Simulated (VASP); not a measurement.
Set up this calculation in VASP 6.6.1, as the native input.

| Quantity | Value |
| --- | --- |
| Task | single point |
| Functional | PBE |
| Potentials or basis | VASP PAW PBE potentials, release 64 (Zr_sv, S) |
| Cutoff | 500 eV |
| k mesh | 4 × 4 × 4 |
| Occupations | gaussian, width 0.2 eV |
| Spin | no spin polarisation |
| Dipole correction | no |
| Further INCAR settings | ALGO = Normal; EDIFF = 1e-06; NBANDS = 32 |

The structure of Zr3S2 lies in POSCAR:

```
Zr3S2
1.0
    4.9866426961      0.0000000000      0.0000000000
   -2.4933213480      4.3185592544      0.0000000000
    0.0000000000      0.0000000000      4.8694202727
Zr S
3 2
Direct
    0.3333333333      0.6666666667      0.5000000000
    0.6666666667      0.3333333333      0.5000000000
    0.0000000000      0.0000000000      0.0000000000
    0.3333333333      0.6666666667      0.0000000000
    0.6666666667      0.3333333333      0.0000000000
```

The cell was generated, and may not be a known phase.

These files were run (other wordings do the same):

INCAR

```
SYSTEM = Zr3S2
PREC     = Accurate       ! precision mode
ENCUT    = 500            ! plane-wave cutoff, eV
EDIFF    = 1E-6           ! SCF threshold, eV
ISMEAR   = 0              ! smearing method
SIGMA    = 0.2            ! smearing width, eV
LREAL    = .False.        ! projectors in reciprocal space
LASPH    = .True.         ! aspherical terms in the spheres
NELM     = 120            ! most SCF steps
ALGO     = Normal         ! electronic algorithm
ISIF     = 2              ! what is computed and relaxed
LWAVE    = .False.        ! write WAVECAR
LCHARG   = .False.        ! write CHGCAR
GGA      = PE             ! functional
NBANDS   = 32             ! bands
GGA_COMPAT= .False.
```

KPOINTS

```
regular mesh
0
Gamma
  4 4 4
  0 0 0
```

Potentials or basis: VASP PAW PBE potentials, release 64 (Zr_sv, S).

Launch:

```sh
$ cat potpaw_PBE.64/Zr_sv/POTCAR potpaw_PBE.64/S/POTCAR > POTCAR
$ mpirun -np 1 vasp_std > vasp.out
```

It gave:

```yaml
Pressure: 0.0 GPa
Band_gap_on_the_k_mesh: zero (bands 24 and 25 overlap by 1.28 eV)
```

Caveat: the k points lie up to 0.36 Å⁻¹ apart, too coarse for converged energies and pressures of a metal.

It took 34 s on 1 thread of Intel Xeon 8481C (shared host), peak memory 0.21 GiB.
